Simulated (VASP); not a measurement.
Input of a VASP 6.6.1 run:

INCAR

```
  ALGO = Normal
  EDIFF = 1E-6
  ENCUT = 600
  GGA = PE
  GGA_COMPAT = False
  ISIF = 2
  ISMEAR = 0
  LASPH = True
  LCHARG = True
  LELF = True
  LREAL = False
  LVHAR = True
  LWAVE = False
  NBANDS = 31
  NELM = 120
  PREC = Accurate
  SIGMA = 0.2
```

File KPOINTS:

```
k-points
0
Gamma
  3 3 3
```

POSCAR

```
BaHfRe3B
1.0
    5.2535718531      0.0000000000      0.0000000000
    0.0000000000      5.2535718531      0.0000000000
    0.0000000000      0.0000000000      4.8611358370
Ba Hf Re B
1 1 3 1
Direct
    0.5000000000      0.5000000000      0.0000000000
    0.0000000000      0.0000000000      0.0000000000
    0.0000000000      0.5000000000      0.0000000000
    0.5000000000      0.0000000000      0.0000000000
    0.5000000000      0.5000000000      0.5000000000
    0.0000000000      0.0000000000      0.5000000000
```

Potentials or basis: VASP PAW PBE potentials, release 64 (Ba_sv, Hf_pv, Re, B).

The run is started by

```sh
$ cat potpaw_PBE.64/Ba_sv/POTCAR potpaw_PBE.64/Hf_pv/POTCAR potpaw_PBE.64/Re/POTCAR potpaw_PBE.64/B/POTCAR > POTCAR
$ mpirun -np 1 vasp_std > vasp.out
```

(1) Predict the pressure.

(2) Estimate the band gap on the k mesh.

Results:

(1) 6.1 GPa.

(2) zero (bands 22 and 23 overlap by 0.43 eV).

Caveat: the k points lie up to 0.43 Å⁻¹ apart; spin-orbit coupling is left out, which moves the levels of the heavy elements.

The PBE single point behind this (6 atoms in its input) took 2 min of wall time on one MPI rank of Intel Xeon 8481C. The host was shared with other jobs.
